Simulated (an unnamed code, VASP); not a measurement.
# BN: VASP beside the unnamed code

File POSCAR:

```
BN
1.0
    0.0153609458      1.8005138019      1.8005138019
    1.8005138019      0.0153609458      1.8005138019
    1.8005138019      1.8005138019      0.0153609458
B N
1 1
Direct
    0.0000591269      0.0000591269      0.0000591269
    0.2499408731      0.2499408731      0.2499408731
```

Contents of INCAR.step1:

```
ALGO = Normal ; EDIFF = 1E-5
ENCUT = 1460 ; GGA = PE
GGA_COMPAT = False ; ISMEAR = 0
LASPH = True ; LCHARG = False
LREAL = False ; LWAVE = True
NBANDS = 11 ; NELM = 120
PREC = Accurate ; SIGMA = 0.01
```

INCAR.step2

```
ALGO = Normal ; EDIFF = 1E-6
ENCUT = 1460 ; GGA_COMPAT = False
ISIF = 2 ; ISMEAR = 0
ISTART = 1 ; LASPH = True
LCHARG = True ; LELF = True
LMIXTAU = True ; LREAL = False
LVHAR = True ; LWAVE = False
METAGGA = R2SCAN ; NBANDS = 11
NELM = 120 ; PREC = Accurate
SIGMA = 0.01
```

Contents of KPOINTS:

```
k-points
0
Gamma
  12 12 12
```

Input for the unnamed code:

```yaml
crystal:
  lattice:
    - [0.0153609458, 1.8005138019, 1.8005138019]
    - [1.8005138019, 0.0153609458, 1.8005138019]
    - [1.8005138019, 1.8005138019, 0.0153609458]
  atoms:
    - { symbol: B, position: [5.91269e-05, 5.91269e-05, 5.91269e-05] }
    - { symbol: "N", position: [0.2499408731, 0.2499408731, 0.2499408731] }
kpoints:
  mp_grid: { grid: [12, 12, 12] }
  band_path:
    path:
      - [0.0, 0.0, 0.0]
      - [-0.5, -0.5, 0.0]
      - [-0.375, -0.375, 0.25]
      - [-0.375, 0.0, 0.375]
      - [0.0, 0.0, 0.5]
      - [-0.5, -0.25, 0.25]
    npoints: 1
hamiltonian:
  xc: r2scan
scf:
  occupations: { method: fixed }
  n_extra_bands: 4
output:
  forces: true
  stress: true
  eigenvalues: true
```

Change from the starting cell: epitaxial_111 strain -1.1%.

Alike in both runs: task single point; functional r2SCAN; k mesh 12 × 12 × 12; no spin polarisation.

|  | VASP | unnamed code |
| --- | --- | --- |
| version | VASP 6.6.1 | unnamed code |
| potentials or method | VASP PAW PBE potentials, release 64 (B_h, N_h) | plane waves, PAW |
| plane-wave cutoff (eV) | 1460 | 500 |
| occupations | gaussian, width 0.01 eV | fixed |
| valence electrons in the cell | 8 | 8 |

```tsv
	VASP	unnamed code	unnamed code less VASP
gap on the k mesh at the Fermi level (eV)	5.00	5.00	+0.005
pressure (GPa)	7.8	8.3	+0.50
traceless stress, the component that is largest in VASP (GPa)	-4.19	-4.18	+0.006
```

VASP's potentials were made for PBE, not for r2SCAN.
